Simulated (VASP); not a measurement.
## CdS: electric field gradients with LDA

The system is CdS.

```
CELL_PARAMETERS angstrom
4.13480 -0.02067 -0.02067
-2.08530 3.59118 -0.00757
-0.03374 -0.03374 6.74900
ATOMIC_POSITIONS crystal
Cd 0.33333 0.66667 0.00000
Cd 0.66667 0.33333 0.50000
S 0.33333 0.66667 0.38500
S 0.66667 0.33333 0.88500
```

This cell differs from its parent crystal: equal xy, yz and zx shear strains of -1 %.

```
Program                : VASP 6.6.1
Task                   : electric field gradients
Functional             : LDA
Potentials or basis    : VASP PAW LDA potentials, release 64 (Cd, S)
Cutoff                 : 400 eV
k mesh                 : 8 × 8 × 4
Occupations            : fermi-dirac, width 0.02 eV
Spin                   : no spin polarisation
Dipole correction      : no
Further INCAR settings : ALGO = Normal; EDIFF = 1e-08; NBANDS = 26
```

- Pressure: -2.7 GPa
- Largest force: 0.275 eV/Å
- Band gap on the k mesh: 0.95 eV
- Largest electric field gradient by atom: Cd +36.1, +36.0; S -7.8, -7.3 V/Å²

Forces in eV/Å, atoms in the order of the input:
```
Cd   0.097  0.039  0.249
Cd  -0.020  0.037  0.248
S    0.032 -0.037 -0.247
S   -0.109 -0.039 -0.250
```

Stress tensor (GPa, compression positive):
```
-2.02  0.43  0.25
 0.43 -2.03  0.25
 0.25  0.25 -3.94
```

Levels at points of the mesh, in eV from the valence-band top:
```csv
k point,band 14,band 15,band 16,band 17,band 18,band 19,band 20,band 21,band 22,band 23
"(0.00, 0.00, 0.00)",-0.75,-0.72,-0.07,-0.04,0.00,0.95,2.47,6.24,6.32,6.55
"(0.50, 0.00, 0.00)",-3.71,-2.62,-1.96,-1.28,-0.90,3.48,3.57,4.89,6.19,6.97
"(0.00, 0.50, 0.00)",-3.71,-2.64,-1.92,-1.27,-0.87,3.50,3.63,4.89,6.17,7.02
"(0.50, 0.50, 0.00)",-3.71,-2.65,-1.89,-1.27,-0.84,3.53,3.68,4.88,6.15,7.07
"(0.00, 0.00, 0.50)",-2.50,-0.42,-0.40,-0.38,-0.37,2.58,2.58,5.90,5.90,6.56
"(0.50, 0.00, 0.50)",-4.24,-1.46,-1.46,-1.36,-1.28,3.22,3.26,5.03,5.14,7.63
"(0.00, 0.50, 0.50)",-4.25,-1.43,-1.42,-1.35,-1.29,3.25,3.28,5.06,5.14,7.62
"(0.50, 0.50, 0.50)",-4.27,-1.39,-1.39,-1.34,-1.32,3.28,3.29,5.10,5.12,7.63
```

Electric field gradients, principal values (V/Å²):
| atom | least | middle | greatest (by size) |
| --- | --- | --- | --- |
| 1 Cd | -10.176 | -25.908 | 36.083 |
| 2 Cd | -14.414 | -21.617 | 36.030 |
| 3 S | 2.523 | 5.250 | -7.773 |
| 4 S | 2.634 | 4.706 | -7.340 |

Run time: 7.1 min on 1 thread of Oxide Virtual Turin-like Processor, on a shared host, peak memory 0.26 GiB.

Caveat: the cell differs from its parent crystal (equal xy, yz and zx shear strains of -1 %); without QUAD_EFG the Cq values of the log hold for a quadrupole moment of 1 mb, not for the nuclei.
